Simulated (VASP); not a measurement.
# In6O (P-3m1) in VASP: a series of runs

Runs on In6O. Level: PBE. Tasks: single point, relaxation of cell and atoms.

All numbers are computed with VASP 6.6.1; they aren't measurements. Logs are shortened: lines on timing, memory, paths and dates and some standing lists are left out, and cuts for length are marked.

### 1 The cell of the first run

It takes space group P-3m1 (No. 164, trigonal). Conventional cell: a = 3.392 Å, b = 3.392 Å, c = 16.963 Å, α = 90.00°, β = 90.00°, γ = 120.00°. In (site symmetry 3m) has 3 O at 2.48 Å within 3.3 Å. Within 4.4 Å of In (site symmetry 3m) lie 12 In at 3.36 to 3.50 Å. In (site symmetry 3m) has 12 In at 3.30 to 3.39 Å within 4.3 Å. O (site symmetry -3m) has 6 In at 2.48 Å within 3.3 Å.

### 2 Single point, PBE

Contents of INCAR:

```
SYSTEM = In6O
PREC = Accurate
ENCUT = 520
EDIFF = 1E-6
ISMEAR = 0
SIGMA = 0.2
LREAL = .False.
LASPH = .True.
NELM = 100
ALGO = Normal
ISIF = 2
LWAVE = .False.
LCHARG = .False.
GGA = PE
NBANDS = 51
```

Contents of KPOINTS:

```
Automatic mesh
0
Gamma
  6 6 1
  0 0 0
```

Contents of POSCAR:

```
In6O
1.0
    3.3921397988      0.0000000000      0.0000000000
   -1.6960698994      2.9376792389      0.0000000000
    0.0000000000      0.0000000000     16.9632090792
In O
6 1
Direct
    0.6666666667      0.3333333333      0.9103703950
    0.3333333333      0.6666666667      0.0896296050
    0.0000000000      0.0000000000      0.7390185663
    0.6666666667      0.3333333333      0.4217620213
    0.3333333333      0.6666666667      0.5782379787
    0.0000000000      0.0000000000      0.2609814337
    0.0000000000      0.0000000000      0.0000000000
```

Potentials or basis: VASP PAW PBE potentials, release 64 (In_d, O).

On the command line:

```console
cat potpaw_PBE.64/In_d/POTCAR potpaw_PBE.64/O/POTCAR > POTCAR
mpirun -np 1 vasp_std > vasp.out
```

OUTCAR:

```text
SYSTEM = In6O
   PREC = Accurate
   ENCUT = 520
   EDIFF = 1E-6
   ISMEAR = 0
   LREAL = .False.
   LASPH = .True.
   NELM = 100
   ISIF = 2
   GGA = PE

 ion  position               nearest neighbor table
   1  0.667  0.333  0.910-   7 2.48   7 2.48   7 2.48   3 3.50   3 3.50   3 3.50   2 3.62   2 3.62
                             2 3.62
   2  0.333  0.667  0.090-   7 2.48   7 2.48   7 2.48   6 3.50   6 3.50   6 3.50   1 3.62   1 3.62
                             1 3.62
   3  0.000  0.000  0.739-   5 3.36   5 3.36   5 3.36   1 3.50   1 3.50   1 3.50
   4  0.667  0.333  0.422-   5 3.30   5 3.30   5 3.30   6 3.36   6 3.36   6 3.36
   5  0.333  0.667  0.578-   4 3.30   4 3.30   4 3.30   3 3.36   3 3.36   3 3.36
   6  0.000  0.000  0.261-   4 3.36   4 3.36   4 3.36   2 3.50   2 3.50   2 3.50
   7  0.000  0.000  0.000-   1 2.48   2 2.48   2 2.48   1 2.48   1 2.48   2 2.48

  LATTYP: Found a hexagonal cell.
 ALAT       =     3.3921397988
 C/A-ratio  =     5.0007399710

  Lattice vectors:

 A1 = (   3.3921397988,   0.0000000000,   0.0000000000)
 A2 = (  -1.6960698994,   2.9376792389,   0.0000000000)
 A3 = (   0.0000000000,   0.0000000000,  16.9632090792)

Analysis of symmetry for initial positions (statically):
=====================================================================
 Subroutine PRICEL returns:
 Original cell was already a primitive cell.

 Routine SETGRP: Setting up the symmetry group for a
 hexagonal supercell.

 Subroutine GETGRP returns: Found 12 space group operations
 (whereof 12 operations were pure point group operations)
 out of a pool of 24 trial point group operations.

The static configuration has the point symmetry D_3d.

Analysis of symmetry for dynamics (positions and initial velocities):
=====================================================================
 Subroutine PRICEL returns:
 Original cell was already a primitive cell.

 Routine SETGRP: Setting up the symmetry group for a
 hexagonal supercell.

 Subroutine GETGRP returns: Found 12 space group operations
 (whereof 12 operations were pure point group operations)
 out of a pool of 24 trial point group operations.

The dynamic configuration has the point symmetry D_3d.

 Subroutine INISYM returns: Found 12 space group operations
 (whereof 12 operations are pure point group operations),
 and found     1 'primitive' translations

----------------------------------------------------------------------------------------

                                     Primitive cell

  volume of cell :     169.0387

  direct lattice vectors                    reciprocal lattice vectors
     3.392139799  0.000000000  0.000000000     0.294799171  0.170202381  0.000000000
    -1.696069899  2.937679239  0.000000000     0.000000000  0.340404761  0.000000000
     0.000000000  0.000000000 16.963209079     0.000000000  0.000000000  0.058951110

  length of vectors
     3.392139799  3.392139799 16.963209079     0.340404761  0.340404761  0.058951110

  position of ions in fractional coordinates (direct lattice)
     0.666666667  0.333333333  0.910370395
     0.333333333  0.666666667  0.089629605
     0.000000000  0.000000000  0.739018566
     0.666666667  0.333333333  0.421762021
     0.333333333  0.666666667  0.578237979
     0.000000000  0.000000000  0.260981434
     0.000000000  0.000000000  0.000000000

  ion indices of the primitive-cell ions
   primitive index   ion index
                 1           1
                 2           2
                 3           3
                 4           4
                 5           5
                 6           6
                 7           7

----------------------------------------------------------------------------------------

 KPOINTS: Automatic mesh

Automatic generation of k-mesh.
 Grid dimensions read from file:
 generate k-points for:    6    6    1

 Generating k-lattice:

  Cartesian coordinates                     Fractional coordinates (reciprocal lattice)
     0.049133195  0.028367063  0.000000000     0.166666667  0.000000000  0.000000000
     0.000000000  0.056734127  0.000000000     0.000000000  0.166666667  0.000000000
     0.000000000  0.000000000  0.058951110     0.000000000  0.000000000  1.000000000

  Length of vectors
     0.056734127  0.056734127  0.058951110

  Shift w.r.t. Gamma in fractional coordinates (k-lattice)
     0.000000000  0.000000000  0.000000000

 Subroutine IBZKPT returns following result:
 ===========================================

 Found      7 irreducible k-points:

 Following reciprocal coordinates:
            Coordinates               Weight
  0.000000  0.000000  0.000000      1.000000
  0.166667 -0.000000  0.000000      6.000000
  0.333333 -0.000000  0.000000      6.000000
  0.500000 -0.000000  0.000000      3.000000
  0.166667  0.166667  0.000000      6.000000
  0.333333  0.166667  0.000000     12.000000
  0.333333  0.333333  0.000000      2.000000
   k-points           NKPTS =      7   k-points in BZ     NKDIM =      7   number of bands    NBANDS=     51
   number of dos      NEDOS =    301   number of ions     NIONS =      7
   total plane-waves  NPLWV =  98784
   dimension x,y,z NGX =    28 NGY =   28 NGZ =  126
   dimension x,y,z NGXF=    56 NGYF=   56 NGZF=  252
   ions per type =               6   1
   NGX,Y,Z   is equivalent  to a cutoff of  13.72, 13.72, 12.35 a.u.
   NGXF,Y,Z  is equivalent  to a cutoff of  27.45, 27.45, 24.70 a.u.
 SYSTEM =  In6O
   PREC   = accura    normal or accurate (medium, high low for compatibility)
   ISTART =      0    job   : 0-new  1-cont  2-samecut
   ICHARG =      2    charge: 1-file 2-atom 10-const
   ISPIN  =      1    spin polarized calculation?
   LNONCOLLINEAR =      F non collinear calculations
   LSORBIT =      F    spin-orbit coupling
   LASPH  =      T    aspherical Exc in radial PAW
   ENCUT  =  520.0 eV  38.22 Ry    6.18 a.u.   6.31  6.31 31.54*2*pi/ulx,y,z
   NELM   =    100;   NELMIN=  2; NELMDL= -5     # of ELM steps
   EDIFF  = 0.1E-05   stopping-criterion for ELM
   LREAL  =      F    real-space projection
   EDIFFG = 0.1E-04   stopping-criterion for IOM
   NSW    =      0    number of steps for IOM
   IBRION =     -1    ionic relax: 0-MD 1-quasi-New 2-CG
   NFREE  =      0    steps in history (QN), initial steepest desc. (CG)
   ISIF   =      2    stress and relaxation
   ISYM   =      2    0-nonsym 1-usesym 2-fastsym
   POTIM  = 0.5000    time-step for ionic-motion
   TEBEG  =    0.0;   TEEND  =   0.0 temperature during run
   PSTRESS=    0.0 pullay stress
   NELECT =      84.0000    total number of electrons
   NUPDOWN=      -1.0000    fix difference up-down
   EMIN   =  10.00;   EMAX   =-10.00  energy-range for DOS
   EFERMI =   0.00;   METHOD = LEGACY
   ISMEAR =     0;   SIGMA  =   0.20  broadening in eV -4-tet -1-fermi 0-gaus
   EFERMI_NEDOS =   21; number of points for ismear=-14 and -15
   IALGO  =     38    algorithm
   IMIX   =      4    mixing-type and parameters
     AMIX     =   0.40;   BMIX     =  1.00
     AMIX_MAG =   1.60;   BMIX_MAG =  1.00
  volume/ion in A,a.u.               =      24.15       162.96
  Fermi-wavevector in a.u.,A,eV,Ry     =   1.296699  2.450406 22.877225  1.681429
  Thomas-Fermi vector in A             =   2.428139
   LORBIT       =      0    0 simple, 1 ext, 2 COOP (PROOUT), +10 PAW based schemes
   GGA     = PE    functional components
   LHFCALC =     F    Hartree Fock is set to
   AEXX    =    0.0000 exact exchange contribution
   IVDW    =     0    specifies the selected vdW correction
   LEPSILON=     F    determine dielectric tensor
   LRPA    =     F    only Hartree local field effects (RPA)
 non-spin polarized calculation
 Gauss-broadening in eV      SIGMA  =   0.20
  energy-cutoff  :      520.00
  volume of cell :      169.04
 maximum number of plane-waves:      4575
 NGX is ok and might be reduce to    28
   NGX = 13   NGY = 13   NGZ = 63

 number of electron      83.9999997 magnetization

 Free energy of the ion-electron system (eV)
  ---------------------------------------------------
  ext. energy  EPLUGINS =         0.00000000
  ---------------------------------------------------
  free energy    TOTEN  =       -22.40462925 eV

  energy without entropy =      -22.35151439  energy(sigma->0) =      -22.37807182

 E-fermi :   6.9540     XC(G=0): -10.1584

 val. band max:        6.8677527004   @ k =   0.3333   0.3333   0.0000
 cond. band min:       6.9612033689   @ k =   0.1667   0.1667   0.0000
 fundamental gap:      0.0934506685
 Fermi energy:         6.9540049715

 k-point     1 :       0.0000    0.0000    0.0000
  band No.  band energies     occupation
      1     -11.5919      2.00000
      2      -7.6098      2.00000
      3      -7.5821      2.00000
      4      -7.5661      2.00000
      5      -7.5509      2.00000
      6      -7.5509      2.00000
[... 43 lines left out ...]
     50      15.5392      0.00000
     51      15.5392      0.00000

 k-point     2 :       0.1667   -0.0000    0.0000
  band No.  band energies     occupation
      1     -11.5288      2.00000
      2      -7.6180      2.00000
      3      -7.5937      2.00000
      4      -7.5716      2.00000
      5      -7.5575      2.00000
      6      -7.5422      2.00000
[... 43 lines left out ...]
     50      13.6165      0.00000
     51      13.8028      0.00000

 k-point     3 :       0.3333   -0.0000    0.0000
  band No.  band energies     occupation
      1     -11.4058      2.00000
      2      -7.6958      2.00000
      3      -7.6456      2.00000
      4      -7.6140      2.00000
      5      -7.5912      2.00000
      6      -7.5857      2.00000
[... 43 lines left out ...]
     50      11.6494      0.00000
     51      12.2774      0.00000

 k-point     4 :       0.5000   -0.0000    0.0000
  band No.  band energies     occupation
      1     -11.3463      2.00000
      2      -7.7338      2.00000
      3      -7.6656      2.00000
      4      -7.6501      2.00000
      5      -7.6309      2.00000
      6      -7.6087      2.00000
[... 43 lines left out ...]
     50      11.6796      0.00000
     51      11.6972      0.00000

 k-point     5 :       0.1667    0.1667    0.0000
  band No.  band energies     occupation
      1     -11.4360      2.00000
      2      -7.6223      2.00000
      3      -7.6144      2.00000
      4      -7.5722      2.00000
      5      -7.5665      2.00000
      6      -7.5534      2.00000
[... 43 lines left out ...]
     50      11.2842      0.00000
     51      12.0385      0.00000

 k-point     6 :       0.3333    0.1667    0.0000
  band No.  band energies     occupation
      1     -11.3458      2.00000
      2      -7.6773      2.00000
      3      -7.6025      2.00000
      4      -7.6006      2.00000
      5      -7.5944      2.00000
      6      -7.5691      2.00000
[... 43 lines left out ...]
     50       9.8924      0.00000
     51      10.1839      0.00000

 k-point     7 :       0.3333    0.3333    0.0000
  band No.  band energies     occupation
      1     -11.3158      2.00000
      2      -7.6295      2.00000
      3      -7.6199      2.00000
      4      -7.6199      2.00000
      5      -7.5496      2.00000
      6      -7.5496      2.00000
[... 43 lines left out ...]
     50       8.9350      0.00000
     51       8.9350      0.00000

------------------------ aborting loop because EDIFF is reached ----------------------------------------

  FORCE on cell =-STRESS in cart. coord.  units (eV):
  Direction    XX          YY          ZZ          XY          YZ          ZX
  --------------------------------------------------------------------------------------
  -------------------------------------------------------------------------------------
  Total       -0.2190242     -0.2190242      0.1779041     -0.0000000     -0.0000000     -0.0000000
  in kB       -2.0759488     -2.0759488      1.6862055     -0.0000000     -0.0000000     -0.0000000
  external PRESSURE =      -0.8218973 kB  Pullay stress =       0.0000000 kB

 VOLUME and BASIS-vectors are now :
 -----------------------------------------------------------------------------
  energy-cutoff  :      520.00
  volume of cell :      169.04
      direct lattice vectors                 reciprocal lattice vectors
     3.392139799  0.000000000  0.000000000     0.294799171  0.170202381  0.000000000
    -1.696069899  2.937679239  0.000000000     0.000000000  0.340404761  0.000000000
     0.000000000  0.000000000 16.963209079     0.000000000  0.000000000  0.058951110

 POSITION                                       TOTAL-FORCE (eV/Angst)
 -----------------------------------------------------------------------------------
      1.69607      0.97923     15.44280         0.000000     -0.000000     -0.014283
     -0.00000      1.95845      1.52041         0.000000      0.000000      0.014283
      0.00000      0.00000     12.53613         0.000000     -0.000000      0.014656
      1.69607      0.97923      7.15444        -0.000000     -0.000000      0.018054
     -0.00000      1.95845      9.80877        -0.000000      0.000000     -0.018054
      0.00000      0.00000      4.42708        -0.000000      0.000000     -0.014656
      0.00000      0.00000      0.00000         0.000000      0.000000     -0.000000
 -----------------------------------------------------------------------------------
    total drift:                                0.000000     -0.000000      0.000000

  FREE ENERGIE OF THE ION-ELECTRON SYSTEM (eV)
  ---------------------------------------------------
  free  energy   TOTEN  =       -22.4046292511 eV

  energy  without entropy=      -22.3515143949  energy(sigma->0) =      -22.37807182
```

It took 72 s on 1 thread of Intel Xeon Platinum 8488C (Sapphire Rapids), shared host; peak memory 0.3 GiB.

What came out:

| Property | Result |
| --- | --- |
| Free energy | -22.4046 eV |
| Pressure | -0.1 GPa |
| Largest force | 0.018 eV/Å |
| Band gap on the k mesh | zero (band 42 reaches 8.79 eV, above the bottom of band 43 at 6.13 eV) |

Forces in eV/Å, atoms in the order of the input:
```
In   0.000  0.000 -0.014
In   0.000  0.000  0.014
In   0.000  0.000  0.015
In   0.000  0.000  0.018
In   0.000  0.000 -0.018
In   0.000  0.000 -0.015
O    0.000  0.000  0.000
```

Levels at points of the mesh, in eV from the Fermi level:
```csv
k point,band 37,band 38,band 39,band 40,band 41,band 42,band 43,band 44,band 45,band 46
"(0.00, 0.00, 0.00)",-5.10,-2.89,-2.89,-2.06,-2.03,1.43,1.59,5.68,6.32,8.10
"(0.50, 0.00, 0.00)",-3.53,-3.42,-2.69,-2.36,-2.13,-1.05,-0.66,0.02,0.17,1.60
```

Caveat: the k points lie up to 0.37 Å⁻¹ apart; spin-orbit coupling is left out, which moves the levels of the heavy elements.

### 3 Relaxation of cell and atoms, PBE

This run uses another cell than the first one, of 22.16 Å³/atom, 0.918 times its volume.

Contents of INCAR:

```
SYSTEM = In6O
PREC = Accurate
ENCUT = 600
EDIFF = 1E-6
ISMEAR = 0
SIGMA = 0.2
LREAL = .FALSE.
LASPH = .TRUE.
NELM = 60
ALGO = Normal
ISIF = 3
LWAVE = .FALSE.
LCHARG = .FALSE.
GGA = PE
IBRION = 2
NSW = 36
EDIFFG = -0.08
```

Contents of KPOINTS:

```
Automatic mesh
0
G
  6 6 1
  0 0 0
```

Contents of POSCAR:

```
In6O
1.0
    3.3200000000      0.0000000000      0.0000000000
   -1.6600000000      2.8752043400      0.0000000000
    0.0000000000      0.0000000000     16.2500000000
In O
6 1
Direct
    0.6666666700      0.3333333300      0.9167000000
    0.3333333300      0.6666666700      0.0833000000
    0.0000000000      0.0000000000      0.7500000000
    0.6666666700      0.3333333300      0.4167000000
    0.3333333300      0.6666666700      0.5833000000
    0.0000000000      0.0000000000      0.2500000000
    0.0000000000      0.0000000000      0.0000000000
```

Potentials or basis: VASP PAW PBE potentials, release 64 (In_d, O).

On the command line:

```console
cat potpaw_PBE.64/In_d/POTCAR potpaw_PBE.64/O/POTCAR > POTCAR
mpirun -np 1 vasp_std > vasp.out
```

Run time: 8.4 min. Hardware: 1 thread of Intel Xeon 6975P-C (Granite Rapids), shared host; peak memory 0.35 GiB.

Results (log left out):

```
Free energy                            : -22.4010 eV
Relaxed volume                         : 24.03 Å³/atom
Relaxed cell                           : a = 3.377 Å, b = 3.377 Å, c = 17.030 Å, α = 90.00°, β = 90.00°, γ = 120.00°
Space group after relaxing (to 0.05 Å) : P-3m1 (No. 164)
Energy gained by relaxing              : 65.7 meV/atom
Ionic steps                            : 10
Pressure after relaxing                : 0.2 GPa
Largest force after relaxing           : 0.063 eV/Å
Band gap on the k mesh                 : zero (band 42 reaches 8.87 eV, above the bottom of band 43 at 6.20 eV)
```

Forces on the atoms (eV/Å):
```
In   0.000  0.000 -0.063
In   0.000  0.000  0.063
In   0.000  0.000  0.018
In   0.000  0.000  0.008
In   0.000  0.000 -0.008
In   0.000  0.000 -0.018
O    0.000  0.000  0.000
```

Stress tensor (GPa, compression positive):
```
0.20 0.00 0.00
0.00 0.20 0.00
0.00 0.00 0.31
```

The path:
| step | energy change (eV) | largest force (eV/Å) | pressure (GPa) | volume (Å³) |
| --- | --- | --- | --- | --- |
| 1 | 0.0000 | 1.6146 | 6.29 | 155.12 |
| 2 | -0.3750 | 0.2684 | -1.39 | 175.47 |
| 3 | -0.3941 | 0.2590 | -0.28 | 171.37 |
| 4 | -0.4058 | 0.2414 | -0.20 | 170.62 |
| 5 | -0.4270 | 0.1857 | 0.04 | 168.38 |
| 6 | -0.4293 | 0.1541 | 0.20 | 167.29 |
| 7 | -0.4412 | 0.1266 | 0.12 | 167.76 |
| 8 | -0.4569 | 0.1064 | -0.12 | 168.94 |
| 9 | -0.4580 | 0.0973 | -0.11 | 169.28 |
| 10 | -0.4598 | 0.0631 | 0.23 | 168.19 |

Final structure:
```xyz
7
Lattice="3.3770 0.0000 0.0000 -1.6885 2.9246 0.0000 0.0000 0.0000 17.0298" Properties=species:S:1:pos:R:3 pbc="T T T"
In    1.6885    0.9749   15.5088
In    0.0000    1.9497    1.5210
In    0.0000    0.0000   12.5807
In    1.6885    0.9749    7.1901
In    0.0000    1.9497    9.8397
In    0.0000    0.0000    4.4491
O     0.0000    0.0000   17.0298
```

Levels at points of the mesh, in eV from the Fermi level:
| k point | band 37 | band 38 | band 39 | band 40 | band 41 | band 42 | band 43 | band 44 | band 45 | band 46 |
| --- | --- | --- | --- | --- | --- | --- | --- | --- | --- | --- |
| (0.00, 0.00, 0.00) | -5.14 | -2.89 | -2.89 | -2.08 | -2.07 | 1.38 | 1.54 | 5.58 | 6.26 | 8.25 |
| (0.50, 0.00, 0.00) | -3.48 | -3.43 | -2.68 | -2.35 | -2.11 | -1.03 | -0.67 | 0.02 | 0.15 | 1.59 |

Caveat: the k points lie up to 0.37 Å⁻¹ apart in the final cell; spin-orbit coupling is left out, which moves the levels of the heavy elements; the relaxation stopped at a loose force limit of 0.08 eV/Å, so its end isn't a converged minimum.
